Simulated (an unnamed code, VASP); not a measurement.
**One calculation of Ga2AsP, two programs**

The input INCAR:

```
SYSTEM = Ga2AsP
  PREC = Accurate
  ENCUT = 520
  EDIFF = 1E-7
  ISMEAR = 0
  SIGMA = 0.01
  LREAL = .FALSE.
  LASPH = .TRUE.
  NELM = 80
  ALGO = Normal
  ISIF = 2
  LWAVE = .FALSE.
  LCHARG = .TRUE.
  GGA = PE
  LELF = .TRUE.
  LVHAR = .TRUE.
  NBANDS = 26
```

Contents of KPOINTS:

```
regular mesh
0
G
  6 6 4
  0 0 0
```

Contents of POSCAR:

```
Ga2AsP
1.0
    3.8971513097      0.0000000000      0.0000000000
    0.0000000000      3.8971513097      0.0000000000
    0.0000000000      0.0000000000      5.5024550020
P Ga As
1 2 1
Direct
    0.0000000000      0.0000000000      0.0000000000
    0.0000000000      0.5000000000      0.7590371077
    0.5000000000      0.0000000000      0.2409628923
    0.5000000000      0.5000000000      0.5000000000
```

Input for the unnamed code:

```yaml
crystal:
  lattice:
    - [3.8971513097, 0.0, 0.0]
    - [0.0, 3.8971513097, 0.0]
    - [0.0, 0.0, 5.502455002]
  atoms:
    - { symbol: P, position: [0.0, 0.0, 0.0] }
    - { symbol: Ga, position: [0.0, 0.5, 0.7590371077] }
    - { symbol: As, position: [0.5, 0.5, 0.5] }
    - { symbol: Ga, position: [0.5, 0.0, 0.2409628923] }
kpoints:
  mp_grid: { grid: [6, 6, 4] }
hamiltonian:
  xc: pbe
scf:
  occupations: { method: fixed }
  n_extra_bands: 5
output:
  forces: true
  stress: true
  eigenvalues: true
```

Alike in both runs: task single point; functional PBE; k mesh 6 × 6 × 4; no spin polarisation.

|  | VASP | unnamed code |
| --- | --- | --- |
| version | VASP 6.6.1 | unnamed code |
| potentials or method | VASP PAW PBE potentials, release 64 (P, Ga_d, As) | plane waves, PAW |
| plane-wave cutoff (eV) | 520 | 420 |
| occupations | gaussian, width 0.01 eV | fixed |
| valence electrons in the cell | 36 | 46 |

|  | VASP | unnamed code | unnamed code less VASP |
| --- | --- | --- | --- |
| gap on the k mesh at the Fermi level (eV) | 1.22 | 1.22 | +0.002 |
| pressure (GPa) | 5.0 | 4.9 | -0.09 |
| rms of the force components (eV/Å) | 0.018 | 0.010 | -0.0080 |

VASP's potentials hold 36 valence electrons a cell and the unnamed code's 46, so a difference there can come from the potentials and not from the codes.

How long it took:

|  | unnamed code | VASP |
| --- | --- | --- |
| wall time | 3 s | not given |
| run on | 2 threads | 1 core |
| processor | Arm Neoverse V2 | Intel Xeon 6975P-C (Granite Rapids) |
| launch command | `dft run input.yaml --threads 2 --pin off --max-ram 2764MiB --backend cpu --events-out ev --progress --plain --runs-dir out` | `mpirun -np 1 vasp_std > vasp.out` |

Each run was timed once on a host shared with other jobs, which can slow it. A time includes anything else that the run computed. The unnamed code was a development build.
